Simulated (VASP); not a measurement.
# Ca (Im-3m) in VASP: further runs

Ca is run at these levels: LDA, PBEsol; tasks: single point.

Everything below comes from runs of VASP 6.6.1. Logs are shortened: lines on timing, memory, paths and dates and some standing lists are left out, and cuts for length are marked.

## Step 1: The cell of the first run

It takes space group Im-3m (No. 229, cubic). Conventional cell: a = 4.217 Å, b = 4.217 Å, c = 4.217 Å, α = 90.00°, β = 90.00°, γ = 90.00°. Ca (site symmetry m-3m) has 14 Ca at 3.65 to 4.22 Å within 4.8 Å.

This isn't the form of Ca at room conditions, which is fcc.

## Step 2: Single point, LDA

Input file INCAR:

```
SYSTEM = Ca
PREC     = Accurate       ! precision mode
ENCUT    = 520            ! plane-wave cutoff, eV
EDIFF    = 1E-6           ! SCF threshold, eV
ISMEAR   = -1             ! smearing method
SIGMA    = 0.02           ! smearing width, eV
LREAL    = .False.        ! projectors in reciprocal space
LASPH    = .True.         ! aspherical terms in the spheres
NELM     = 80             ! most SCF steps
ALGO     = Normal         ! electronic algorithm
ISIF     = 2              ! what is computed and relaxed
LWAVE    = .False.        ! write WAVECAR
LCHARG   = .False.        ! write CHGCAR
GGA      = CA             ! functional
NBANDS   = 11             ! bands
```

Input file KPOINTS:

```
Automatic mesh
0
Gamma
  8 8 8
  0 0 0
```

Input file POSCAR:

```
Ca
1.0
   -2.1084157670      2.1084157670      2.1084157670
    2.1084157670     -2.1084157670      2.1084157670
    2.1084157670      2.1084157670     -2.1084157670
Ca
1
Direct
    0.0000000000      0.0000000000      0.0000000000
```

Potentials or basis: VASP PAW LDA potentials, release 64 (Ca_sv).

Command:

```console
$ cat potpaw_LDA.64/Ca_sv/POTCAR > POTCAR
$ mpirun -np 1 vasp_std > vasp.out
```

OUTCAR:

```text
SYSTEM = Ca
   PREC = Accurate
   ENCUT = 520
   EDIFF = 1E-6
   ISMEAR = -1
   LREAL = .False.
   LASPH = .True.
   NELM = 80
   ISIF = 2
   GGA = CA

 ion  position               nearest neighbor table
   1  0.000  0.000  0.000-

  LATTYP: Found a body centered cubic cell.
 ALAT       =     4.2168315340

  Lattice vectors:

 A1 = (  -2.1084157670,   2.1084157670,   2.1084157670)
 A2 = (   2.1084157670,  -2.1084157670,   2.1084157670)
 A3 = (   2.1084157670,   2.1084157670,  -2.1084157670)

Analysis of symmetry for initial positions (statically):
=====================================================================
 Subroutine PRICEL returns:
 Original cell was already a primitive cell.

 Routine SETGRP: Setting up the symmetry group for a
 body centered cubic supercell.

 Subroutine GETGRP returns: Found 48 space group operations
 (whereof 48 operations were pure point group operations)
 out of a pool of 48 trial point group operations.

The static configuration has the point symmetry O_h .

Analysis of symmetry for dynamics (positions and initial velocities):
=====================================================================
 Subroutine PRICEL returns:
 Original cell was already a primitive cell.

 Routine SETGRP: Setting up the symmetry group for a
 body centered cubic supercell.

 Subroutine GETGRP returns: Found 48 space group operations
 (whereof 48 operations were pure point group operations)
 out of a pool of 48 trial point group operations.

The dynamic configuration has the point symmetry O_h .

 Subroutine INISYM returns: Found 48 space group operations
 (whereof 48 operations are pure point group operations),
 and found     1 'primitive' translations

----------------------------------------------------------------------------------------

                                     Primitive cell

  volume of cell :      37.4911

  direct lattice vectors                    reciprocal lattice vectors
    -2.108415767  2.108415767  2.108415767     0.000000000  0.237144878  0.237144878
     2.108415767 -2.108415767  2.108415767     0.237144878  0.000000000  0.237144878
     2.108415767  2.108415767 -2.108415767     0.237144878  0.237144878  0.000000000

  length of vectors
     3.651883232  3.651883232  3.651883232     0.335373503  0.335373503  0.335373503

  position of ions in fractional coordinates (direct lattice)
     0.000000000  0.000000000  0.000000000

  ion indices of the primitive-cell ions
   primitive index   ion index
                 1           1

----------------------------------------------------------------------------------------

 KPOINTS: Automatic mesh

Automatic generation of k-mesh.
 Grid dimensions read from file:
 generate k-points for:    8    8    8

 Generating k-lattice:

  Cartesian coordinates                     Fractional coordinates (reciprocal lattice)
     0.000000000  0.029643110  0.029643110     0.125000000  0.000000000  0.000000000
     0.029643110  0.000000000  0.029643110     0.000000000  0.125000000  0.000000000
     0.029643110  0.029643110  0.000000000     0.000000000  0.000000000  0.125000000

  Length of vectors
     0.041921688  0.041921688  0.041921688

  Shift w.r.t. Gamma in fractional coordinates (k-lattice)
     0.000000000  0.000000000  0.000000000

 Subroutine IBZKPT returns following result:
 ===========================================

 Found     29 irreducible k-points:

 Following reciprocal coordinates:
            Coordinates               Weight
  0.000000  0.000000  0.000000      1.000000
  0.125000  0.000000  0.000000     12.000000
  0.250000  0.000000  0.000000     12.000000
  0.375000  0.000000  0.000000     12.000000
  0.500000  0.000000  0.000000      6.000000
  0.125000  0.125000  0.000000     24.000000
[... 16 lines left out ...]
 -0.250000  0.250000  0.250000      6.000000
 -0.375000  0.375000  0.250000     24.000000
 [... further k-points ...]
   k-points           NKPTS =     29   k-points in BZ     NKDIM =     29   number of bands    NBANDS=     11
   number of dos      NEDOS =    301   number of ions     NIONS =      1
   total plane-waves  NPLWV =  21952
   dimension x,y,z NGX =    28 NGY =   28 NGZ =   28
   dimension x,y,z NGXF=    56 NGYF=   56 NGZF=   56
   ions per type =               1
   NGX,Y,Z   is equivalent  to a cutoff of  12.75, 12.75, 12.75 a.u.
   NGXF,Y,Z  is equivalent  to a cutoff of  25.49, 25.49, 25.49 a.u.
 SYSTEM =  Ca
   PREC   = accura    normal or accurate (medium, high low for compatibility)
   ISTART =      0    job   : 0-new  1-cont  2-samecut
   ICHARG =      2    charge: 1-file 2-atom 10-const
   ISPIN  =      1    spin polarized calculation?
   LNONCOLLINEAR =      F non collinear calculations
   LSORBIT =      F    spin-orbit coupling
   LASPH  =      T    aspherical Exc in radial PAW
   ENCUT  =  520.0 eV  38.22 Ry    6.18 a.u.   6.79  6.79  6.79*2*pi/ulx,y,z
   NELM   =     80;   NELMIN=  2; NELMDL= -5     # of ELM steps
   EDIFF  = 0.1E-05   stopping-criterion for ELM
   LREAL  =      F    real-space projection
   EDIFFG = 0.1E-04   stopping-criterion for IOM
   NSW    =      0    number of steps for IOM
   IBRION =     -1    ionic relax: 0-MD 1-quasi-New 2-CG
   NFREE  =      0    steps in history (QN), initial steepest desc. (CG)
   ISIF   =      2    stress and relaxation
   ISYM   =      2    0-nonsym 1-usesym 2-fastsym
   POTIM  = 0.5000    time-step for ionic-motion
   TEBEG  =    0.0;   TEEND  =   0.0 temperature during run
   PSTRESS=    0.0 pullay stress
   NELECT =      10.0000    total number of electrons
   NUPDOWN=      -1.0000    fix difference up-down
   EMIN   =  10.00;   EMAX   =-10.00  energy-range for DOS
   EFERMI =   0.00;   METHOD = LEGACY
   ISMEAR =    -1;   SIGMA  =   0.02  broadening in eV -4-tet -1-fermi 0-gaus
   EFERMI_NEDOS =   21; number of points for ismear=-14 and -15
   IALGO  =     38    algorithm
   IMIX   =      4    mixing-type and parameters
     AMIX     =   0.40;   BMIX     =  1.00
     AMIX_MAG =   1.60;   BMIX_MAG =  1.00
  volume/ion in A,a.u.               =      37.49       253.00
  Fermi-wavevector in a.u.,A,eV,Ry     =   1.053817  1.991426 15.109685  1.110530
  Thomas-Fermi vector in A             =   2.188953
   LORBIT       =      0    0 simple, 1 ext, 2 COOP (PROOUT), +10 PAW based schemes
   GGA     = CA    functional components
   LHFCALC =     F    Hartree Fock is set to
   AEXX    =    0.0000 exact exchange contribution
   IVDW    =     0    specifies the selected vdW correction
   LEPSILON=     F    determine dielectric tensor
   LRPA    =     F    only Hartree local field effects (RPA)
 non-spin polarized calculation
  energy-cutoff  :      520.00
  volume of cell :       37.49
 maximum number of plane-waves:      1048
   NGX = 13   NGY = 13   NGZ = 13

 number of electron      10.0000000 magnetization

 number of electron       9.9999999 magnetization

 Free energy of the ion-electron system (eV)
  ---------------------------------------------------
  ext. energy  EPLUGINS =         0.00000000
  ---------------------------------------------------
  free energy    TOTEN  =        -2.19645362 eV

  energy without entropy =       -2.19504193  energy(sigma->0) =       -2.19574778

 E-fermi :   2.2881     XC(G=0):  -8.3507

 val. band max:        2.2123131527   @ k =   0.5000   0.5000   0.3750
 cond. band min:       2.2968013317   @ k =   0.5000   0.5000   0.2500
 fundamental gap:      0.0844881791
 Fermi energy:         2.2880860102

 k-point     1 :       0.0000    0.0000    0.0000
  band No.  band energies     occupation
      1     -38.9901      2.00000
      2     -20.1763      2.00000
      3     -20.1763      2.00000
      4     -20.1763      2.00000
      5      -1.9512      2.00000
      6       4.6584      0.00000
      7       4.6584      0.00000
      8       4.6584      0.00000
      9       5.8706      0.00000
     10       5.8706      0.00000
     11      13.2109      0.00000

 k-point     2 :       0.1250    0.0000    0.0000
  band No.  band energies     occupation
      1     -38.9861      2.00000
      2     -20.2101      2.00000
      3     -20.1872      2.00000
      4     -20.1764      2.00000
      5      -1.6394      2.00000
      6       4.4699      0.00000
      7       4.5147      0.00000
      8       4.9041      0.00000
      9       5.6829      0.00000
     10       5.8789      0.00000
     11      12.8905      0.00000

 k-point     3 :       0.2500    0.0000    0.0000
  band No.  band energies     occupation
      1     -38.9763      2.00000
      2     -20.2903      2.00000
      3     -20.2133      2.00000
      4     -20.1766      2.00000
      5      -0.7669      2.00000
      6       3.8789      0.00000
      7       4.0666      0.00000
      8       5.5933      0.00000
      9       5.6602      0.00000
     10       5.9456      0.00000
     11      11.0326      0.00000

 k-point     4 :       0.3750    0.0000    0.0000
  band No.  band energies     occupation
      1     -38.9666      2.00000
      2     -20.3688      2.00000
      3     -20.2393      2.00000
      4     -20.1767      2.00000
      5       0.4467      2.00000
      6       3.0570      0.00000
      7       3.7173      0.00000
      8       5.7857      0.00000
      9       6.0940      0.00000
     10       6.5267      0.00000
     11       9.0864      0.00000
[... 239 lines left out ...]
 k-point    22 :       0.2500    0.2500    0.2500
  band No.  band energies     occupation
      1     -38.9608      2.00000
      2     -20.2863      2.00000
      3     -20.2863      2.00000
      4     -20.2863      2.00000
      5       2.6637      0.00000
      6       2.6637      0.00000
      7       2.6637      0.00000
      8       6.2416      0.00000
      9       6.2416      0.00000
     10       6.5687      0.00000
     11       8.8574      0.00000

 k-point    23 :      -0.2500    0.2500    0.2500
  band No.  band energies     occupation
      1     -38.9643      2.00000
      2     -20.2939      2.00000
      3     -20.2533      2.00000
      4     -20.2533      2.00000
      5       0.2746      2.00000
      6       3.7017      0.00000
      7       4.5558      0.00000
      8       4.5558      0.00000
      9       5.6370      0.00000
     10       6.1222      0.00000
     11      11.1582      0.00000

 k-point    24 :      -0.3750    0.3750    0.2500
  band No.  band energies     occupation
      1     -38.9558      2.00000
      2     -20.3432      2.00000
      3     -20.2813      2.00000
      4     -20.2593      2.00000
      5       1.2992      2.00000
      6       2.9584      0.00000
      7       4.5495      0.00000
      8       4.7733      0.00000
      9       6.0308      0.00000
     10       6.3560      0.00000
     11       9.3555      0.00000

 [... further k-points ...]

------------------------ aborting loop because EDIFF is reached ----------------------------------------

  FORCE on cell =-STRESS in cart. coord.  units (eV):
  Direction    XX          YY          ZZ          XY          YZ          ZX
  --------------------------------------------------------------------------------------
  -------------------------------------------------------------------------------------
  Total       -0.0083944     -0.0083944     -0.0083944     -0.0000000     -0.0000000      0.0000000
  in kB       -0.3587335     -0.3587335     -0.3587335     -0.0000000     -0.0000000      0.0000000
  external PRESSURE =      -0.3587335 kB  Pullay stress =       0.0000000 kB

 VOLUME and BASIS-vectors are now :
 -----------------------------------------------------------------------------
  energy-cutoff  :      520.00
  volume of cell :       37.49
      direct lattice vectors                 reciprocal lattice vectors
    -2.108415767  2.108415767  2.108415767     0.000000000  0.237144878  0.237144878
     2.108415767 -2.108415767  2.108415767     0.237144878  0.000000000  0.237144878
     2.108415767  2.108415767 -2.108415767     0.237144878  0.237144878  0.000000000

 POSITION                                       TOTAL-FORCE (eV/Angst)
 -----------------------------------------------------------------------------------
      0.00000      0.00000      0.00000         0.000000      0.000000      0.000000
 -----------------------------------------------------------------------------------
    total drift:                               -0.000000     -0.000000     -0.000000

  FREE ENERGIE OF THE ION-ELECTRON SYSTEM (eV)
  ---------------------------------------------------
  free  energy   TOTEN  =        -2.1964536166 eV

  energy  without entropy=       -2.1950419336  energy(sigma->0) =       -2.19574778
```

Wall time 6.3 s (1 thread of Intel Xeon Platinum 8488C (Sapphire Rapids), shared host); peak memory 0.14 GiB.

Results:

```
Free energy            : -2.1965 eV
Pressure               : 0.0 GPa
Band gap on the k mesh : zero (bands 5 and 6 overlap by 0.48 eV)
```

Levels at points of the mesh, in eV from the Fermi level:
| k point | band 1 | band 2 | band 3 | band 4 | band 5 | band 6 | band 7 | band 8 | band 9 | band 10 |
| --- | --- | --- | --- | --- | --- | --- | --- | --- | --- | --- |
| (0.00, 0.00, 0.00) | -41.28 | -22.46 | -22.46 | -22.46 | -4.24 | 2.37 | 2.37 | 2.37 | 3.58 | 3.58 |
| (0.50, 0.00, 0.00) | -41.25 | -22.69 | -22.54 | -22.46 | -0.99 | 0.19 | 1.30 | 3.49 | 3.90 | 4.79 |
| (0.50, 0.50, 0.50) | -41.23 | -22.62 | -22.62 | -22.62 | -0.10 | -0.10 | 4.46 | 4.46 | 4.46 | 4.52 |

## Step 3: Single point, PBEsol

This run uses another cell than the first one, of 40.25 Å³/atom.

Input file INCAR:

```
PREC = Accurate
ENCUT = 520
EDIFF = 1E-7
ISMEAR = -1
SIGMA = 0.02
LREAL = False
LASPH = True
NELM = 100
ALGO = Normal
ISIF = 2
LWAVE = False
LCHARG = False
GGA = PS
NBANDS = 11
```

Input file KPOINTS:

```
Automatic mesh
0
Gamma
  8 8 8
```

Input file POSCAR:

```
Ca
1.0
   -2.1588494080      2.1588494080      2.1588494080
    2.1588494080     -2.1588494080      2.1588494080
    2.1588494080      2.1588494080     -2.1588494080
Ca
1
Direct
    0.0000000000      0.0000000000      0.0000000000
```

Potentials or basis: VASP PAW PBE potentials, release 64 (Ca_sv).

Command:

```console
$ cat potpaw_PBE.64/Ca_sv/POTCAR > POTCAR
$ mpirun -np 1 vasp_std > vasp.out
```

Wall time 8.1 s (1 thread of Intel Xeon Platinum 8488C (Sapphire Rapids), shared host); peak memory 0.15 GiB.

Results (log left out):

```
Free energy            : -2.1169 eV
Pressure               : 0.0 GPa
Band gap on the k mesh : zero (bands 5 and 6 overlap by 0.37 eV)
```

Levels at points of the mesh, in eV from the Fermi level:
| k point | band 2 | band 3 | band 4 | band 5 | band 6 | band 7 | band 8 | band 9 |
| --- | --- | --- | --- | --- | --- | --- | --- | --- |
| (0.00, 0.00, 0.00) | -22.73 | -22.73 | -22.73 | -4.16 | 2.37 | 2.37 | 2.37 | 3.49 |
| (0.50, 0.00, 0.00) | -22.90 | -22.79 | -22.73 | -0.94 | 0.03 | 1.35 | 3.39 | 3.78 |
| (0.50, 0.50, 0.50) | -22.85 | -22.85 | -22.85 | 0.00 | 0.00 | 4.11 | 4.11 | 4.11 |

Caveat: the PAW data sets were made with another functional, which shifts forces and pressure a little.

The gap in the log of VASP goes by the Fermi energy; the results here count the filled bands.